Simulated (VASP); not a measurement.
Here is a VASP 6.6.1 calculation.

Contents of INCAR:

```
PREC     = Accurate       # precision mode
ENCUT    = 600            # plane-wave cutoff, eV
EDIFF    = 1E-6           # SCF threshold, eV
ISMEAR   = 0              # smearing method
SIGMA    = 0.1            # smearing width, eV
LREAL    = F              # projectors in reciprocal space
LASPH    = T              # aspherical terms in the spheres
NELM     = 80             # most SCF steps
ALGO     = Fast           # electronic algorithm
ISIF     = 3              # what is computed and relaxed
LWAVE    = F              # write WAVECAR
LCHARG   = F              # write CHGCAR
GGA      = PE             # functional
IBRION   = 2              # ionic algorithm
NSW      = 90             # ionic steps
EDIFFG   = -0.0325        # ionic threshold
```

KPOINTS

```
regular mesh
0
Gamma
  6 6 2
```

Contents of POSCAR:

```
Mg
1.0
    3.1612845519      0.0000000000      0.0000000000
   -1.5806422760      2.7377527305      0.0000000000
    0.0000000000      0.0000000000     15.1121620080
Mg
4
Direct
    0.6666666667      0.3333333333      0.0000000000
    0.0000000000      0.0000000000      0.8260493765
    0.0000000000      0.0000000000      0.5000000000
    0.0000000000      0.0000000000      0.1739506235
```

Potentials or basis: VASP PAW PBE potentials, release 64 (Mg).

The run is started by

```sh
$ cat potpaw_PBE.64/Mg/POTCAR > POTCAR
$ mpirun -np 1 vasp_std > vasp.out
```

Question: What does it give for the relaxed volume?

Answer: 24.50 Å³/atom.

Question: Estimate the space group after relaxing (to 0.1 Å).

Answer: P-6m2 (No. 187).

Question: What does it give for the relaxed cell?

Answer: a = 3.108 Å, b = 3.108 Å, c = 11.715 Å, α = 90.00°, β = 90.00°, γ = 120.00°.

Forces in eV/Å, atoms in the order of the input:
```
Mg   0.000  0.000  0.000
Mg   0.000  0.000  0.013
Mg   0.000  0.000  0.000
Mg   0.000  0.000 -0.013
```

Caveat: the k points lie up to 0.39 Å⁻¹ apart in the final cell, too coarse for converged energies and pressures of a metal; the cell differs from its parent crystal (atoms taken out); the volume moved by over 15 % at a fixed basis, so the end points are rough.

Run time: the PBE cell relaxation behind this (4 atoms in its input) took 13 min of wall time on one MPI rank of Intel Xeon 8259CL. The host was shared, so the time is rough.
